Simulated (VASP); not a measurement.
# Cr in VASP: further runs

Cr is run at these levels: PBE; tasks: single point.

All numbers are computed with VASP 6.6.1; they aren't measurements. Logs are shortened: lines on timing, memory, paths and dates and some standing lists are left out, and cuts for length are marked.

### 1 The cell of the first run

The cell holds a sheet with vacuum, 2 atoms: a = 2.799 Å, b = 2.799 Å, c = 26.684 Å, α = 90.00°, β = 90.00°, γ = 90.00°.

### 2 Single point, PBE

Input file INCAR:

```
ALGO = Normal ; DIPOL = 0.5 0.5 0.300
EDIFF = 1E-6 ; ENCUT = 400
GGA = PE ; GGA_COMPAT = False
IDIPOL = 3 ; ISIF = 2
ISMEAR = 0 ; LASPH = True
LCHARG = False ; LDIPOL = True
LREAL = False ; LWAVE = False
NBANDS = 19 ; NELM = 120
NELMDL = -8 ; PREC = Accurate
SIGMA = 0.1
```

Input file KPOINTS:

```
k-points
0
Gamma
  20 20 1
```

Input file POSCAR:

```
Cr
1.0
    2.7990458926      0.0000000000      0.0000000000
    0.0000000000      2.7990458926      0.0000000000
    0.0000000000      0.0000000000     26.6839001600
Cr
2
Direct
    0.0000000000      0.5000000000      0.2795798802
    0.5000000000      0.0000000000      0.3200326166
```

Potentials or basis: VASP PAW PBE potentials, release 64 (Cr_pv).

On the command line:

```
$ cat potpaw_PBE.64/Cr_pv/POTCAR > POTCAR
$ mpirun -np 1 vasp_std > vasp.out
```

OUTCAR:

```text
EDIFF = 1E-6
   ENCUT = 400
   GGA = PE
   ISIF = 2
   ISMEAR = 0
   LASPH = True
   LREAL = False
   NELM = 120
   NELMDL = -8
   PREC = Accurate

 ion  position               nearest neighbor table
   1  0.000  0.500  0.280-   2 2.25   2 2.25   2 2.25   2 2.25
   2  0.500  0.000  0.320-   1 2.25   1 2.25   1 2.25   1 2.25

  LATTYP: Found a simple tetragonal cell.
 ALAT       =     2.7990458926
 C/A-ratio  =     9.5332128103

  Lattice vectors:

 A1 = (   2.7990458926,   0.0000000000,   0.0000000000)
 A2 = (   0.0000000000,   2.7990458926,   0.0000000000)
 A3 = (   0.0000000000,   0.0000000000,  26.6839001600)

Analysis of symmetry for initial positions (statically):
=====================================================================
 Subroutine PRICEL returns:
 Original cell was already a primitive cell.

 Routine SETGRP: Setting up the symmetry group for a
 simple tetragonal supercell.

 Subroutine GETGRP returns: Found 16 space group operations
 (whereof  4 operations were pure point group operations)
 out of a pool of 16 trial point group operations.

The static configuration has the point symmetry C_2v.
 The point group associated with its full space group is D_4h.

Analysis of symmetry for dynamics (positions and initial velocities):
=====================================================================
 Subroutine PRICEL returns:
 Original cell was already a primitive cell.

 Routine SETGRP: Setting up the symmetry group for a
 simple tetragonal supercell.

 Subroutine GETGRP returns: Found 16 space group operations
 (whereof  4 operations were pure point group operations)
 out of a pool of 16 trial point group operations.

The dynamic configuration has the point symmetry C_2v.
 The point group associated with its full space group is D_4h.

 Subroutine INISYM returns: Found 16 space group operations
 (whereof  4 operations are pure point group operations),
 and found     1 'primitive' translations

----------------------------------------------------------------------------------------

                                     Primitive cell

  volume of cell :     209.0592

  direct lattice vectors                    reciprocal lattice vectors
     2.799045893  0.000000000  0.000000000     0.357264596  0.000000000  0.000000000
     0.000000000  2.799045893  0.000000000     0.000000000  0.357264596  0.000000000
     0.000000000  0.000000000 26.683900160     0.000000000  0.000000000  0.037475781

  length of vectors
     2.799045893  2.799045893 26.683900160     0.357264596  0.357264596  0.037475781

  position of ions in fractional coordinates (direct lattice)
     0.000000000  0.500000000  0.279579880
     0.500000000  0.000000000  0.320032617

  ion indices of the primitive-cell ions
   primitive index   ion index
                 1           1
                 2           2

----------------------------------------------------------------------------------------

 KPOINTS: k-points

Automatic generation of k-mesh.
 Grid dimensions read from file:
 generate k-points for:   20   20    1

 Generating k-lattice:

  Cartesian coordinates                     Fractional coordinates (reciprocal lattice)
     0.017863230  0.000000000  0.000000000     0.050000000  0.000000000  0.000000000
     0.000000000  0.017863230  0.000000000     0.000000000  0.050000000  0.000000000
     0.000000000  0.000000000  0.037475781     0.000000000  0.000000000  1.000000000

  Length of vectors
     0.017863230  0.017863230  0.037475781

  Shift w.r.t. Gamma in fractional coordinates (k-lattice)
     0.000000000  0.000000000  0.000000000

 Subroutine IBZKPT returns following result:
 ===========================================

 Found     66 irreducible k-points:

 Following reciprocal coordinates:
            Coordinates               Weight
  0.000000  0.000000  0.000000      1.000000
  0.050000  0.000000  0.000000      4.000000
  0.100000  0.000000  0.000000      4.000000
  0.150000  0.000000  0.000000      4.000000
  0.200000  0.000000  0.000000      4.000000
  0.250000  0.000000  0.000000      4.000000
[... 16 lines left out ...]
  0.150000  0.100000  0.000000      8.000000
  0.200000  0.100000  0.000000      8.000000
 [... further k-points ...]
   k-points           NKPTS =     66   k-points in BZ     NKDIM =     66   number of bands    NBANDS=     19
   number of dos      NEDOS =    301   number of ions     NIONS =      2
   total plane-waves  NPLWV =  58320
   dimension x,y,z NGX =    18 NGY =   18 NGZ =  180
   dimension x,y,z NGXF=    36 NGYF=   36 NGZF=  360
   ions per type =               2
   NGX,Y,Z   is equivalent  to a cutoff of  10.69, 10.69, 11.21 a.u.
   NGXF,Y,Z  is equivalent  to a cutoff of  21.38, 21.38, 22.43 a.u.
 SYSTEM =  unknown system
   PREC   = accura    normal or accurate (medium, high low for compatibility)
   ISTART =      0    job   : 0-new  1-cont  2-samecut
   ICHARG =      2    charge: 1-file 2-atom 10-const
   ISPIN  =      1    spin polarized calculation?
   LNONCOLLINEAR =      F non collinear calculations
   LSORBIT =      F    spin-orbit coupling
   LASPH  =      T    aspherical Exc in radial PAW
   ENCUT  =  400.0 eV  29.40 Ry    5.42 a.u.   4.56  4.56 43.51*2*pi/ulx,y,z
   NELM   =    120;   NELMIN=  2; NELMDL= -8     # of ELM steps
   EDIFF  = 0.1E-05   stopping-criterion for ELM
   LREAL  =      F    real-space projection
   EDIFFG = 0.1E-04   stopping-criterion for IOM
   NSW    =      0    number of steps for IOM
   IBRION =     -1    ionic relax: 0-MD 1-quasi-New 2-CG
   NFREE  =      0    steps in history (QN), initial steepest desc. (CG)
   ISIF   =      2    stress and relaxation
   ISYM   =      2    0-nonsym 1-usesym 2-fastsym
   POTIM  = 0.5000    time-step for ionic-motion
   TEBEG  =    0.0;   TEEND  =   0.0 temperature during run
   PSTRESS=    0.0 pullay stress
   NELECT =      24.0000    total number of electrons
   NUPDOWN=      -1.0000    fix difference up-down
   EMIN   =  10.00;   EMAX   =-10.00  energy-range for DOS
   EFERMI =   0.00;   METHOD = LEGACY
   ISMEAR =     0;   SIGMA  =   0.10  broadening in eV -4-tet -1-fermi 0-gaus
   EFERMI_NEDOS =   21; number of points for ismear=-14 and -15
   IALGO  =     38    algorithm
   IMIX   =      4    mixing-type and parameters
     AMIX     =   0.40;   BMIX     =  1.00
     AMIX_MAG =   1.60;   BMIX_MAG =  1.00
  volume/ion in A,a.u.               =     104.53       705.40
  Fermi-wavevector in a.u.,A,eV,Ry     =   0.795650  1.503561  8.613292  0.633059
  Thomas-Fermi vector in A             =   1.902019
   LORBIT       =      0    0 simple, 1 ext, 2 COOP (PROOUT), +10 PAW based schemes
   GGA     = PE    functional components
   LHFCALC =     F    Hartree Fock is set to
   AEXX    =    0.0000 exact exchange contribution
   IVDW    =     0    specifies the selected vdW correction
   LEPSILON=     F    determine dielectric tensor
   LRPA    =     F    only Hartree local field effects (RPA)
 non-spin polarized calculation
 Gauss-broadening in eV      SIGMA  =   0.10
  energy-cutoff  :      400.00
  volume of cell :      209.06
 maximum number of plane-waves:      3873
   NGX =  9   NGY =  9   NGZ = 87

 dipolmoment           0.000000      0.000000      0.000004 electrons x Angstroem

 number of electron      23.9999984 magnetization

 dipolmoment           0.000000      0.000000     -0.000001 electrons x Angstroem

 Free energy of the ion-electron system (eV)
  ---------------------------------------------------
  ext. energy  EPLUGINS =         0.00000000
  ---------------------------------------------------
  free energy    TOTEN  =       -15.83109124 eV

  energy without entropy =      -15.80552784  energy(sigma->0) =      -15.81830954

 E-fermi :  -2.4329     XC(G=0):  -2.3173

 val. band max:       -2.4365094901   @ k =   0.2000   0.0500   0.0000
 cond. band min:      -2.4189285169   @ k =   0.0500   0.0500   0.0000
 fundamental gap:      0.0175809733
 Fermi energy:        -2.4328806343

 k-point     1 :       0.0000    0.0000    0.0000
  band No.  band energies     occupation
      1     -45.3839      2.00000
      2     -45.3839      2.00000
      3     -45.3150      2.00000
      4     -44.9679      2.00000
      5     -44.5684      2.00000
      6     -44.5684      2.00000
[... 11 lines left out ...]
     18       0.6591      0.00000
     19       1.0834      0.00000

 k-point     2 :       0.0500    0.0000    0.0000
  band No.  band energies     occupation
      1     -45.3946      2.00000
      2     -45.3786      2.00000
      3     -45.3187      2.00000
      4     -44.9585      2.00000
      5     -44.5731      2.00000
      6     -44.5719      2.00000
[... 11 lines left out ...]
     18       0.6479      0.00000
     19       1.1166      0.00000

 k-point     3 :       0.1000    0.0000    0.0000
  band No.  band energies     occupation
      1     -45.4231      2.00000
      2     -45.3630      2.00000
      3     -45.3301      2.00000
      4     -44.9335      2.00000
      5     -44.5872      2.00000
      6     -44.5815      2.00000
[... 11 lines left out ...]
     18       0.6182      0.00000
     19       1.2156      0.00000

 k-point     4 :       0.1500    0.0000    0.0000
  band No.  band energies     occupation
      1     -45.4616      2.00000
      2     -45.3493      2.00000
      3     -45.3374      2.00000
      4     -44.8997      2.00000
      5     -44.6103      2.00000
      6     -44.5961      2.00000
[... 407 lines left out ...]
     18       0.6098      0.00000
     19       1.3527      0.00000

 k-point    23 :       0.1500    0.1000    0.0000
  band No.  band energies     occupation
      1     -45.4498      2.00000
      2     -45.3709      2.00000
      3     -45.3636      2.00000
      4     -44.8650      2.00000
      5     -44.6628      2.00000
      6     -44.5729      2.00000
[... 11 lines left out ...]
     18       0.6170      0.00000
     19       1.5284      0.00000

 k-point    24 :       0.2000    0.1000    0.0000
  band No.  band energies     occupation
      1     -45.4919      2.00000
      2     -45.3896      2.00000
      3     -45.3373      2.00000
      4     -44.8286      2.00000
      5     -44.7000      2.00000
      6     -44.5829      2.00000
[... 11 lines left out ...]
     18       0.6529      0.00000
     19       1.7824      0.00000

 [... further k-points ...]

------------------------ aborting loop because EDIFF is reached ----------------------------------------

 vacuum level on the upper side and lower side of the slab       (xc-potential included)        -0.009        -0.009

  FORCE on cell =-STRESS in cart. coord.  units (eV):
  Direction    XX          YY          ZZ          XY          YZ          ZX
  --------------------------------------------------------------------------------------
  -------------------------------------------------------------------------------------
  Total        0.0823491      0.0823491     -0.6085570     -0.0000000      0.0000000     -0.0000000
  in kB        0.6311030      0.6311030     -4.6638280     -0.0000000      0.0000000     -0.0000000
  external PRESSURE =      -1.1338740 kB  Pullay stress =       0.0000000 kB

 VOLUME and BASIS-vectors are now :
 -----------------------------------------------------------------------------
  energy-cutoff  :      400.00
  volume of cell :      209.06
      direct lattice vectors                 reciprocal lattice vectors
     2.799045893  0.000000000  0.000000000     0.357264596  0.000000000  0.000000000
     0.000000000  2.799045893  0.000000000     0.000000000  0.357264596  0.000000000
     0.000000000  0.000000000 26.683900160     0.000000000  0.000000000  0.037475781

 POSITION                                       TOTAL-FORCE (eV/Angst)
 -----------------------------------------------------------------------------------
      0.00000      1.39952      7.46028         0.000000     -0.000000      0.356089
      1.39952      0.00000      8.53972        -0.000000      0.000000     -0.356089
 -----------------------------------------------------------------------------------
    total drift:                                0.000000      0.000000     -0.000155

  FREE ENERGIE OF THE ION-ELECTRON SYSTEM (eV)
  ---------------------------------------------------
  free  energy   TOTEN  =       -15.8310912397 eV

  energy  without entropy=      -15.8055278395  energy(sigma->0) =      -15.81830954

 vacuum level on the upper side and lower side of the slab         1.713         1.713
```

Run time: 3.3 min. Hardware: 1 thread of Intel Xeon (Emerald Rapids), shared host; peak memory 0.32 GiB.

Results:

```yaml
Free_energy: -15.8311 eV
Largest_force: 0.356 eV/Å
Band_gap_on_the_k_mesh: zero (bands 12 and 13 overlap by 0.20 eV)
```

Forces on the atoms (eV/Å):
```
Cr   0.000  0.000  0.356
Cr   0.000  0.000 -0.356
```

Caveat: the run has no spin polarisation.

### 3 Single point, PBE

This run uses another cell than the first one.

Input file INCAR:

```
PREC = Accurate
ENCUT = 400
EDIFF = 1E-6
ISMEAR = 0
SIGMA = 0.1
LREAL = False
LASPH = True
NELM = 120
ALGO = Normal
ISIF = 2
LWAVE = False
LCHARG = True
LDIPOL = True
IDIPOL = 3
DIPOL = 0.5 0.5 0.300
GGA = PE
LELF = True
LVHAR = True
LVACPOTAV = True
NBANDS = 19
GGA_COMPAT = False
NELMDL = -8
```

Input file KPOINTS:

```
regular mesh
0
Gamma
  20 20 1
```

Input file POSCAR:

```
Cr
1.0
    2.8339103720      0.0000000000      0.0000000000
    0.0000000000      2.8339103720      0.0000000000
    0.0000000000      0.0000000000     26.6839001600
Cr
2
Direct
    0.0000000000      0.5000000000      0.2810182275
    0.5000000000      0.0000000000      0.3185942693
```

Potentials or basis: VASP PAW PBE potentials, release 64 (Cr_pv).

On the command line:

```
$ cat potpaw_PBE.64/Cr_pv/POTCAR > POTCAR
$ mpirun -np 1 vasp_std > vasp.out
```

Run time: 3.2 min. Hardware: 1 thread of Intel Xeon (Emerald Rapids), shared host; peak memory 0.32 GiB.

Results (log left out):

| Property | Result |
| --- | --- |
| Free energy | -15.8568 eV |
| Largest force | 0.035 eV/Å |

Forces on the atoms (eV/Å):
```
Cr   0.000  0.000 -0.035
Cr   0.000  0.000  0.035
```

Levels at points of the mesh, in eV from the Fermi level:
```tsv
k point	band 9	band 10	band 11	band 12	band 13	band 14	band 15	band 16
(0.00, 0.00, 0.00)	-2.60	-0.91	-0.10	-0.03	0.15	0.15	1.06	1.06
(0.50, 0.00, 0.00)	-1.49	-1.49	-1.01	-1.01	1.39	1.39	2.81	2.81
(0.50, 0.50, 0.00)	-1.13	-1.13	-0.31	-0.31	0.97	0.97	1.91	1.91
```

Caveat: the run has no spin polarisation.
